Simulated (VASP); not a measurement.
A run of VASP 6.6.1 is set up as follows.

The input POSCAR:

```
TiH
1.0
    2.8775815200      0.0000000000      0.0000000000
   -1.4387907600      2.4920587000      0.0000000000
    0.0000000000      0.0000000000      5.2632940000
Ti H
2 2
Direct
    0.0000000000      0.0000000000      0.0000000000
    0.0000000000      0.0000000000      0.5000000000
    0.6666666675      0.3333333280      0.7500000000
    0.3333333305      0.6666666680      0.2500000000
```

The input INCAR.step1:

```
SYSTEM = TiH
PREC = Accurate
ENCUT = 550
ISMEAR = -1
SIGMA = 0.15
LREAL = .False.
LASPH = .True.
NELM = 120
NBANDS = 21
GGA = PE
ALGO = Normal
EDIFF = 1E-5
LWAVE = .True.
LCHARG = .False.
GGA_COMPAT = .False.
```

The input INCAR.step2:

```
SYSTEM = TiH
PREC = Accurate
ENCUT = 550
EDIFF = 1E-6
ISMEAR = -1
SIGMA = 0.15
LREAL = .False.
LASPH = .True.
NELM = 120
ALGO = Normal
ISIF = 2
LWAVE = .False.
LCHARG = .True.
METAGGA = R2SCAN
LMIXTAU = .True.
LELF = .True.
LVHAR = .True.
NBANDS = 21
ISTART = 1
GGA_COMPAT = .False.
```

The input KPOINTS:

```
regular mesh
0
Gamma
  6 6 3
  0 0 0
```

Potentials or basis: VASP PAW PBE potentials, release 64 (Ti_sv, H).

The run is started by

```console
$ cat potpaw_PBE.64/Ti_sv/POTCAR potpaw_PBE.64/H/POTCAR > POTCAR
$ cp INCAR.step1 INCAR
$ mpirun -np 1 vasp_std > vasp.out
$ cp INCAR.step2 INCAR
$ mpirun -np 1 vasp_std > vasp.out
```

(1) What does it give for the band gap on the k mesh?

(2) Estimate the pressure.

Results:

(1) zero (bands 13 and 14 overlap by 1.15 eV).

(2) -0.6 GPa.

Caveat: the k points lie up to 0.42 Å⁻¹ apart, too coarse for converged energies and pressures of a metal; the PAW data sets were made with another functional, which shifts forces and pressure a little.

The r2SCAN single point behind this (4 atoms in its input) took 76 s of wall time on one MPI rank of Intel Xeon 8481C. The host was shared with other jobs.
